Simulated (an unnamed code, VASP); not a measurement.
**One calculation of Na, two programs**

```
CELL_PARAMETERS angstrom
3.65471 0.00000 0.00000
-1.82735 3.16507 0.00000
0.00000 0.00000 5.96058
ATOMIC_POSITIONS crystal
Na 0.33333 0.66667 0.25000
Na 0.66667 0.33333 0.75000
```

Alike in both runs: task single point; functional BLYP; k mesh 11 × 11 × 6; occupations fermi-dirac, width 0.1 eV; no spin polarisation.

|  | VASP | unnamed code |
| --- | --- | --- |
| version | VASP 6.6.1 | unnamed code |
| potentials or method | VASP PAW PBE potentials, release 64 (Na_pv) | plane waves (420 eV) with PAW, scalar-relativistic |
| plane-wave cutoff (eV) | 520 | 420 |
| valence electrons in the cell | 14 | 18 |

|  | VASP | unnamed code | unnamed code less VASP |
| --- | --- | --- | --- |
| pressure (GPa) | 0.7 | 0.7 | +0.01 |
| traceless stress, the component that is largest in VASP (GPa) | 0.12 | 0.12 | +0.001 |

VASP's potentials were made for PBE, not for BLYP. VASP's potentials hold 14 valence electrons a cell and the unnamed code's 18, so a difference there can come from the potentials and not from the codes.
